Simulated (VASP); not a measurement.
System: BP, a slab with vacuum.

```
B P
1.0
     3.20375    0.00000    0.00000
    -1.60188    2.77453    0.00000
     0.00000    0.00000   24.60000
B P
1 1
Direct
  0.33333 0.66667 0.33333
  0.66667 0.33333 0.33333
```

Base run:

```yaml
Program: VASP 6.6.1
Functional: PBE
Potentials_or_basis: VASP PAW PBE potentials, release 64 (B, P)
Cutoff: 420 eV
k_mesh: 9 × 9 × 1
Occupations: gaussian, width 0.01 eV
Spin: no spin polarisation
```

Its results: band gap on the k mesh 0.90 eV.

Question: The run is repeated on the same cell with these changes: functional from PBE to r2SCAN; cutoff from 420 eV to 460 eV; further incar settings from ALGO = Normal; EDIFF = 1e-06; NBANDS = 11; NELMDL = -8 to ALGO = Normal; EDIFF = 1e-06; NBANDS = 11. What comes out?

Answer: Band gap on the k mesh 1.10 eV.

A k mesh can miss the band edges.

Wall-clock times with 2 atoms in the input: PBE single point, 38 s; r2SCAN single point, 2.8 min. They ran on one MPI rank of Intel Xeon 8481C. Each time covers all that its run computed. The hosts were shared with other jobs, which can slow a run.
